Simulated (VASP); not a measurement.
# Pt12S in VASP: relaxation of the atoms with PBE

Aim: the relaxation of the atoms of Pt12S with PBE.

All numbers are computed with VASP 6.6.1; they aren't measurements. Logs are shortened: lines on timing, memory, paths and dates and some standing lists are left out, and cuts for length are marked.

**1. The cell of the first run**

The cell holds a slab with vacuum, 13 atoms: a = 5.614 Å, b = 5.614 Å, c = 19.351 Å, α = 90.00°, β = 90.00°, γ = 90.00°.

**2. Relaxation of the atoms, PBE**

The input, INCAR:

```
PREC = Accurate
ENCUT = 520
EDIFF = 1E-6
ISMEAR = 0
SIGMA = 0.1
LREAL = F
LASPH = T
NELM = 60
ALGO = Normal
ISIF = 2
LWAVE = F
LCHARG = F
LDIPOL = T
IDIPOL = 3
DIPOL = 0.5 0.5 0.322
GGA = PE
IBRION = 2
NSW = 36
EDIFFG = -0.025
KPAR = 4
```

The input, KPOINTS:

```
Automatic mesh
0
Gamma
  5 5 1
```

The input, POSCAR:

```
Pt12S
1.0
    5.6143281323      0.0000000000      0.0000000000
    0.0000000000      5.6143281323      0.0000000000
    0.0000000000      0.0000000000     19.3513792169
Pt S
12 1
Selective dynamics
Direct
    0.2500000000      0.2500000000      0.2067036130  F F F
    0.2500000000      0.7500000000      0.2067036130  F F F
    0.7500000000      0.2500000000      0.2067036130  F F F
    0.7500000000      0.7500000000      0.2067036130  F F F
    0.0000000000      0.0000000000      0.3062504943  F F F
    0.0000000000      0.5000000000      0.3062504943  F F F
    0.5000000000      0.0000000000      0.3062504943  F F F
    0.5000000000      0.5000000000      0.3062504943  F F F
    0.2500000000      0.2500000000      0.4057271127  F F F
    0.2500000000      0.7500000000      0.4057271127  F F F
    0.7500000000      0.2500000000      0.4057271127  F F F
    0.7500000000      0.7500000000      0.4057271127  F F F
    0.3333333333      0.3333333333      0.5103995985  F F T
```

Potentials or basis: VASP PAW PBE potentials, release 64 (Pt, S).

Started as:

```bash
cat potpaw_PBE.64/Pt/POTCAR potpaw_PBE.64/S/POTCAR > POTCAR
mpirun -np 4 vasp_std > vasp.out
```

OUTCAR:

```text
PREC = Accurate
   ENCUT = 520
   EDIFF = 1E-6
   ISMEAR = 0
   LREAL = F
   LASPH = T
   NELM = 60
   ISIF = 2
   GGA = PE
   IBRION = 2
   NSW = 36
   EDIFFG = -0.025

 ion  position               nearest neighbor table
   1  0.250  0.250  0.207-   5 2.77   6 2.77   7 2.77   8 2.77   2 2.81   3 2.81   2 2.81   3 2.81

   2  0.250  0.750  0.207-   5 2.77   6 2.77   7 2.77   8 2.77   1 2.81   4 2.81   1 2.81   4 2.81

   3  0.750  0.250  0.207-   5 2.77   6 2.77   7 2.77   8 2.77   1 2.81   4 2.81   4 2.81   1 2.81
[... 4 lines left out ...]
                             6 2.81   7 2.81   6 2.81   7 2.81
   6  0.000  0.500  0.306-   9 2.77  10 2.77  11 2.77  12 2.77   1 2.77   2 2.77   3 2.77   4 2.77
                             5 2.81   8 2.81   5 2.81   8 2.81
   7  0.500  0.000  0.306-   9 2.77  10 2.77  11 2.77  12 2.77   1 2.77   2 2.77   3 2.77   4 2.77
                             5 2.81   8 2.81   8 2.81   5 2.81
   8  0.500  0.500  0.306-   9 2.77  10 2.77  11 2.77  12 2.77   1 2.77   2 2.77   3 2.77   4 2.77
                             6 2.81   7 2.81   7 2.81   6 2.81
   9  0.250  0.250  0.406-  13 2.13   6 2.77   7 2.77   8 2.77   5 2.77  11 2.81  10 2.81  10 2.81
                            11 2.81
  10  0.250  0.750  0.406-   5 2.77   6 2.77   7 2.77   8 2.77   9 2.81  12 2.81   9 2.81  12 2.81
                            13 3.13
  11  0.750  0.250  0.406-   5 2.77   6 2.77   7 2.77   8 2.77   9 2.81  12 2.81  12 2.81   9 2.81
                            13 3.13
  12  0.750  0.750  0.406-   5 2.77   6 2.77   7 2.77   8 2.77  10 2.81  11 2.81  11 2.81  10 2.81

  13  0.333  0.333  0.510-   9 2.13  10 3.13  11 3.13

  LATTYP: Found a simple tetragonal cell.
 ALAT       =     5.6143281323
 C/A-ratio  =     3.4467845058

  Lattice vectors:

 A1 = (   5.6143281323,   0.0000000000,   0.0000000000)
 A2 = (   0.0000000000,   5.6143281323,   0.0000000000)
 A3 = (   0.0000000000,   0.0000000000,  19.3513792169)

Analysis of symmetry for initial positions (statically):
=====================================================================
 Subroutine PRICEL returns:
 Original cell was already a primitive cell.

 Routine SETGRP: Setting up the symmetry group for a
 simple tetragonal supercell.

 Subroutine GETGRP returns: Found  2 space group operations
 (whereof  2 operations were pure point group operations)
 out of a pool of 16 trial point group operations.

The static configuration has the point symmetry C_1h.

Analysis of symmetry for dynamics (positions and initial velocities):
[... 218 lines left out ...]
      1.87144      1.87144      9.87694         0.593729      0.593729      0.041037
 -----------------------------------------------------------------------------------
    total drift:                                0.000082      0.000082      0.000144

  FREE ENERGIE OF THE ION-ELECTRON SYSTEM (eV)
  ---------------------------------------------------
  free  energy   TOTEN  =       -70.3988145527 eV

  energy  without entropy=      -70.2470448184  energy(sigma->0) =      -70.32292969

--------------------------------------- Ionic step        2  -------------------------------------------

 number of electron     126.0000010 magnetization

 dipolmoment           0.000000      0.000000     -0.005579 electrons x Angstroem

 Free energy of the ion-electron system (eV)
  ---------------------------------------------------
  ext. energy  EPLUGINS =         0.00000000
  ---------------------------------------------------
  free energy    TOTEN  =       -70.39885832 eV

  energy without entropy =      -70.24702599  energy(sigma->0) =      -70.32294216

 E-fermi :  -0.3296     XC(G=0):  -5.3656

 val. band max:       -0.3329009545   @ k =   0.4000   0.4000   0.0000
 cond. band min:      -0.3271513765   @ k =  -0.4000   0.4000   0.0000
 fundamental gap:      0.0057495780
 Fermi energy:        -0.3296351000

 k-point     1 :       0.0000    0.0000    0.0000
  band No.  band energies     occupation
      1     -12.9556      2.00000
      2      -9.1924      2.00000
      3      -6.8788      2.00000
      4      -6.8745      2.00000
      5      -6.7985      2.00000
      6      -6.6772      2.00000
[... 691 lines left out ...]
     74       3.2488      0.00000
     75       3.7198      0.00000

------------------------ aborting loop because EDIFF is reached ----------------------------------------

 vacuum level on the upper side and lower side of the slab       (xc-potential included)        -0.137        -0.108

  FORCE on cell =-STRESS in cart. coord.  units (eV):
  Direction    XX          YY          ZZ          XY          YZ          ZX
  --------------------------------------------------------------------------------------
  -------------------------------------------------------------------------------------
  Total      -11.1552939    -11.1552939      2.2023606      0.6449637      1.1593918      1.1593915
  in kB      -29.3011113    -29.3011113      5.7848420      1.6940973      3.0453226      3.0453217
  external PRESSURE =     -17.6057935 kB  Pullay stress =       0.0000000 kB

 VOLUME and BASIS-vectors are now :
 -----------------------------------------------------------------------------
  energy-cutoff  :      520.00
  volume of cell :      609.97
      direct lattice vectors                 reciprocal lattice vectors
     5.614328132  0.000000000  0.000000000     0.178115703  0.000000000  0.000000000
     0.000000000  5.614328132  0.000000000     0.000000000  0.178115703  0.000000000
     0.000000000  0.000000000 19.351379217     0.000000000  0.000000000  0.051675903

 POSITION                                       TOTAL-FORCE (eV/Angst)
 -----------------------------------------------------------------------------------
      1.40358      1.40358      4.00000        -0.021502     -0.021502      0.009325
      1.40358      4.21075      4.00000        -0.006257      0.030187      0.076544
      4.21075      1.40358      4.00000         0.030187     -0.006257      0.076544
      4.21075      4.21075      4.00000        -0.006196     -0.006196     -0.157820
      0.00000      0.00000      5.92637         0.014525      0.014525     -0.061085
      0.00000      2.80716      5.92637        -0.048021     -0.012288     -0.348696
      2.80716      0.00000      5.92637        -0.012288     -0.048021     -0.348696
      2.80716      2.80716      5.92637         0.067224      0.067224     -0.477317
      1.40358      1.40358      7.85138        -0.599633     -0.599633      0.129613
      1.40358      4.21075      7.85138         0.000137     -0.014802      0.474049
      4.21075      1.40358      7.85138        -0.014802      0.000137      0.474049
      4.21075      4.21075      7.85138         0.011944      0.011944      0.148516
      1.87144      1.87144      9.87892         0.584682      0.584682      0.004973
 -----------------------------------------------------------------------------------
    total drift:                                0.000080      0.000080      0.000571

  FREE ENERGIE OF THE ION-ELECTRON SYSTEM (eV)
  ---------------------------------------------------
  free  energy   TOTEN  =       -70.3988583241 eV

  energy  without entropy=      -70.2470259899  energy(sigma->0) =      -70.32294216

 reached required accuracy - stopping structural energy minimisation

 vacuum level on the upper side and lower side of the slab         5.172         5.201
```

OSZICAR:

```text
N       E                     dE             d eps       ncg     rms          rms(c)
DAV:   1     0.863630474011E+03    0.86363E+03   -0.53615E+04  1350   0.141E+03
DAV:   2    -0.155411255451E+01   -0.86518E+03   -0.80273E+03  1641   0.275E+02
DAV:   3    -0.721509282096E+02   -0.70597E+02   -0.64529E+02  1657   0.724E+01
DAV:   4    -0.754467263182E+02   -0.32958E+01   -0.30479E+01  1716   0.147E+01
[... 34 lines left out ...]
DAV:   4    -0.703988960744E+02   -0.24321E-04   -0.13795E-04  1590   0.734E-02    0.591E-02
DAV:   5    -0.703988646409E+02    0.31434E-04   -0.79580E-05  1585   0.512E-02    0.338E-02
DAV:   6    -0.703988622730E+02    0.23679E-05   -0.15864E-05  1459   0.210E-02    0.227E-02
DAV:   7    -0.703988590396E+02    0.32334E-05   -0.64190E-06  1318   0.159E-02    0.828E-03
DAV:   8    -0.703988583241E+02    0.71548E-06   -0.15638E-06   846   0.648E-03
   2 F= -.70398858E+02 E0= -.70322942E+02  d E =-.437714E-04
```

CONTCAR:

```text
Pt12S
   1.00000000000000
     5.6143281322999998    0.0000000000000000    0.0000000000000000
     0.0000000000000000    5.6143281322999998    0.0000000000000000
     0.0000000000000000    0.0000000000000000   19.3513792168999998
  Pt              S
    12     1
Selective dynamics
Direct
[... 16 lines left out ...]
  0.00000000E+00  0.00000000E+00  0.00000000E+00
  0.00000000E+00  0.00000000E+00  0.00000000E+00
  0.00000000E+00  0.00000000E+00  0.00000000E+00
  0.00000000E+00  0.00000000E+00  0.00000000E+00
  0.00000000E+00  0.00000000E+00  0.00000000E+00
  0.00000000E+00  0.00000000E+00  0.00000000E+00
  0.00000000E+00  0.00000000E+00  0.00000000E+00
  0.00000000E+00  0.00000000E+00  0.00000000E+00
  0.00000000E+00  0.00000000E+00  0.00000000E+00
  0.00000000E+00  0.00000000E+00  0.00000000E+00
  0.00000000E+00  0.00000000E+00  0.00000000E+00
```

It took 5.6 min on 4 MPI ranks of Intel Xeon 6975P-C (Granite Rapids), shared host; peak memory 0.73 GiB.

Results:

```yaml
Free_energy: -70.3989 eV
Energy_gained_by_relaxing: 0.0 meV/atom
Ionic_steps: 2
Band_gap_on_the_k_mesh: zero (bands 63 and 64 overlap by 0.24 eV)
```

Final structure:
```
Pt S
1.0
     5.61433    0.00000    0.00000
     0.00000    5.61433    0.00000
     0.00000    0.00000   19.35138
Pt S
12 1
Direct
  0.25000 0.25000 0.20670
  0.25000 0.75000 0.20670
  0.75000 0.25000 0.20670
  0.75000 0.75000 0.20670
  0.00000 0.00000 0.30625
  0.00000 0.50000 0.30625
  0.50000 0.00000 0.30625
  0.50000 0.50000 0.30625
  0.25000 0.25000 0.40573
  0.25000 0.75000 0.40573
  0.75000 0.25000 0.40573
  0.75000 0.75000 0.40573
  0.33333 0.33333 0.51050
```

Levels at points of the mesh, in eV from the Fermi level:
| k point | band 60 | band 61 | band 62 | band 63 | band 64 | band 65 | band 66 | band 67 |
| --- | --- | --- | --- | --- | --- | --- | --- | --- |
| (0.00, 0.00, 0.00) | -0.06 | 0.05 | 0.11 | 0.11 | 0.35 | 0.66 | 0.81 | 0.87 |

Caveat: spin-orbit coupling is left out, which moves the levels of the heavy elements.
